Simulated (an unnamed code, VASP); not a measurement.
One calculation of SnO, two programs

```
Sn O
1.0
     3.82017    0.00000    0.00000
     0.00000    3.82017    0.00000
     0.00000    0.00000   22.22607
Sn O
4 4
Direct
  0.50000 0.00000 0.20246
  0.00000 0.50000 0.30878
  0.25000 0.00000 0.47975
  0.75000 0.50000 0.58607
  0.00000 0.00000 0.25562
  0.50000 0.50000 0.25562
  0.75000 0.00000 0.53291
  0.25000 0.50000 0.53291
```

Alike in both runs: task single point; functional PBE; dispersion D3(BJ); k mesh 7 × 7 × 1; occupations gaussian, width 0.05 eV; no spin polarisation.

|  | VASP | unnamed code |
| --- | --- | --- |
| version | VASP 6.6.1 | unnamed code |
| potentials or method | VASP PAW PBE potentials, release 64 (Sn_d, O) | scalar-relativistic, plane waves, PAW |
| plane-wave cutoff (eV) | 520 | 420 |
| valence electrons in the cell | 80 | 80 |

|  | VASP | unnamed code | unnamed code less VASP |
| --- | --- | --- | --- |
| gap on the k mesh at the Fermi level (eV) | 2.41 | 2.42 | +0.007 |
| least direct gap on the mesh (eV) | 2.50 | 2.54 | +0.044 |
| rms of the force components (eV/Å) | 0.051 | 0.023 | -0.0281 |

Run times:

- unnamed code: 55 s of wall time on 1 thread of an Arm Neoverse N1, started by `dft run input.yaml --threads 1 --pin off --max-ram 3072MiB --backend cpu --events-out ev --progress --plain --runs-dir out`.

Each run was timed once on a host shared with other jobs, which can slow it. A time includes anything else that the run computed. The unnamed code was a development build. These times show the scale of the cost.
